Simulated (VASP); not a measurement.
The system is Mg7Te.

```
Mg Te
1.0
     6.63294    0.00000    0.00000
    -3.31647    5.74430    0.00000
     0.00000    0.00000    5.37345
Mg Te
7 1
Direct
  0.16659 0.33319 0.50000
  0.66681 0.83341 0.50000
  0.16659 0.83341 0.50000
  0.83211 0.16789 0.00000
  0.33578 0.16789 0.00000
  0.83211 0.66422 0.00000
  0.33333 0.66667 0.00000
  0.66667 0.33333 0.50000
```

The cell was generated, and may not be a known phase.

* Program: VASP 6.6.1
* Task: relaxation of cell and atoms
* Functional: PBE
* Potentials or basis: VASP PAW PBE potentials, release 64 (Mg, Te)
* Cutoff: 600 eV
* k mesh: 3 × 3 × 3
* Occupations: gaussian, width 0.2 eV
* Spin: no spin polarisation

At the start: pressure -2.9 GPa; volume 25.59 Å³/atom.

**Question.** How do energy, volume and symmetry change on relaxing?

**Answer.** Over 6 steps the energy falls by 29.8 meV/atom and the volume is 23.28 Å³/atom (-9.0 %); space group P-6m2 (No. 187, to 0.1 Å) before and after.

Step by step:
| step | energy change (eV) | largest force (eV/Å) | pressure (GPa) | volume (Å³) |
| --- | --- | --- | --- | --- |
| 1 | 0.0000 | 0.2828 | -2.86 | 204.74 |
| 2 | -0.1883 | 0.2911 | -0.91 | 191.48 |
| 3 | -0.2107 | 0.2875 | 0.15 | 185.96 |
| 4 | -0.2108 | 0.2871 | 0.23 | 185.58 |
| 5 | -0.2251 | 0.2059 | 0.19 | 185.79 |
| 6 | -0.2385 | 0.0102 | 0.14 | 186.28 |

Final structure:
```
Mg Te
1.0
     6.35414    0.00000    0.00000
    -3.17707    5.50285    0.00000
     0.00000    0.00000    5.32739
Mg Te
7 1
Direct
  0.16834 0.33667 0.50000
  0.66333 0.83166 0.50000
  0.16834 0.83166 0.50000
  0.83874 0.16126 0.00000
  0.32253 0.16126 0.00000
  0.83874 0.67747 0.00000
  0.33333 0.66667 0.00000
  0.66667 0.33333 0.50000
```

Caveat: the k points lie up to 0.39 Å⁻¹ apart in the final cell, too coarse for converged energies and pressures of a metal.

Run time: the PBE cell relaxation behind this (8 atoms in its input) took 3.1 min of wall time on one MPI rank of Intel Xeon 8481C. The command was `mpirun -np 1 vasp_std > vasp.out`. The host was shared with other jobs.
